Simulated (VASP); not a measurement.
Set up this calculation in VASP 6.6.1, as the native input.

| Quantity | Value |
| --- | --- |
| Task | relaxation of cell and atoms |
| Functional | PBE |
| Potentials or basis | VASP PAW PBE potentials, release 64 (Tb_3, B, Os), 4f in core |
| Cutoff | 600 eV |
| k mesh | 16 × 16 × 10 |
| Occupations | gaussian, width 0.1 eV |
| Spin | no spin polarisation |
| Dipole correction | no |
| Further INCAR settings | ALGO = Normal; EDIFF = 1e-07; IBRION = 2; EDIFFG = -0.01; NSW = 100; ISIF = 3 |

The structure of TbBOs lies in POSCAR:

```
TbBOs
1.0
    3.0257849957      0.0000000000      0.0000000000
    0.0000000000      3.0257849957      0.0000000000
    0.0000000000      0.0000000000      5.1960017955
Tb B Os
1 1 1
Direct
    0.5000000000      0.5000000000      0.0000000000
    0.5000000000      0.5000000000      0.5000000000
    0.0000000000      0.0000000000      0.5000000000
```

The cell was generated, and may not be a known phase.

These files were run (other wordings do the same):

INCAR

```
SYSTEM = TbBOs
PREC = Accurate
ENCUT = 600
EDIFF = 1E-7
ISMEAR = 0
SIGMA = 0.1
LREAL = .FALSE.
LASPH = .TRUE.
NELM = 200
ALGO = Normal
ISIF = 3
LWAVE = .FALSE.
LCHARG = .FALSE.
GGA = PE
IBRION = 2
NSW = 100
EDIFFG = -0.01
GGA_COMPAT = .FALSE.
NELMIN = 4
LMAXMIX = 6
```

KPOINTS

```
Automatic mesh
0
G
  16 16 10
  0 0 0
```

Potentials or basis: VASP PAW PBE potentials, release 64 (Tb_3, B, Os), 4f in core.

Command:

```bash
$ cat potpaw_PBE.64/Tb_3/POTCAR potpaw_PBE.64/B/POTCAR potpaw_PBE.64/Os/POTCAR > POTCAR
$ mpirun -np 1 vasp_std > vasp.out
```

Results of the run:

```
Relaxed volume                        : 15.93 Å³/atom
Relaxed cell                          : a = 3.034 Å, b = 3.034 Å, c = 5.191 Å, α = 90.00°, β = 90.00°, γ = 90.00°
Space group after relaxing (to 0.1 Å) : P4/mmm (No. 123)
Energy gained by relaxing             : 0.4 meV/atom
Ionic steps                           : 5
Pressure after relaxing               : 0.0 GPa
Band gap on the k mesh                : zero (bands 10 and 11 overlap by 2.58 eV)
```

Caveat: spin-orbit coupling is left out, which moves the levels of the heavy elements; the 4f electrons are frozen in the core, so they carry no moment and show no levels.

Wall time 4.4 min on 1 thread of Intel(R) Xeon(R) 6975P-C (Granite Rapids), with other jobs on the host, peak memory 0.42 GiB.
